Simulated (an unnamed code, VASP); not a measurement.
**Two plane-wave programs on Ge**

INCAR

```
SYSTEM = Ge
  PREC = Accurate
  ENCUT = 600
  EDIFF = 1E-7
  ISMEAR = -1
  SIGMA = 0.1
  LREAL = .False.
  LASPH = .True.
  NELM = 60
  ALGO = Normal
  ISIF = 3
  LWAVE = .False.
  LCHARG = .False.
  GGA = PE
  IBRION = 2
  NSW = 80
  EDIFFG = -0.01
```

Contents of KPOINTS:

```
regular mesh
0
Gamma
  12 12 7
  0 0 0
```

File POSCAR:

```
Ge
1.0
    3.0076538696      0.0000000000      0.0000000000
   -1.5038269348      2.6047046568      0.0000000000
    0.0000000000      0.0000000000      4.9114987690
Ge
2
Direct
    0.3333333333      0.6666666667      0.2500000000
    0.6666666667      0.3333333333      0.7500000000
```

Input for the unnamed code:

```yaml
crystal:
  lattice:
    - [3.0076538696, 0.0, 0.0]
    - [-1.5038269348, 2.6047046568, 0.0]
    - [0.0, 0.0, 4.911498769]
  atoms:
    - { symbol: Ge, position: [0.3333333333, 0.6666666667, 0.25] }
    - { symbol: Ge, position: [0.6666666667, 0.3333333333, 0.75] }
hamiltonian:
  xc: pbe
  pseudopotentials:
    kind: paw
    paw:
      Ge: "pseudopotentials/Ge.paw"
basis:
  ecutwfc: 420
  fft_grid_basis: typed
kpoints:
  mp_grid: { grid: [12, 12, 7], shift: [0, 0, 0] }
magnetization:
  spin_polarized: false
scf:
  occupations: { method: fermi_dirac, width: 0.1 }
relax:
  max_steps: 60
  f_tol: 0.01
  cell: {}
```

Alike in both runs: task relaxation of cell and atoms; functional PBE; k mesh 12 × 12 × 7; occupations fermi-dirac, width 0.1 eV; no spin polarisation.

|  | VASP | unnamed code |
| --- | --- | --- |
| version | VASP 6.6.1 | unnamed code |
| potentials or method | VASP PAW PBE potentials, release 64 (Ge_d) | plane waves (420 eV) with PAW, scalar-relativistic |
| plane-wave cutoff (eV) | 600 | 420 |
| valence electrons in the cell | 28 | 28 |

```tsv
	VASP	unnamed code	unnamed code less VASP
relaxed volume (Å³/atom)	19.37	19.35	-0.020
relaxed length of the cell vector where the two differ most in proportion (Å)	3.068	3.066	-0.0017
```
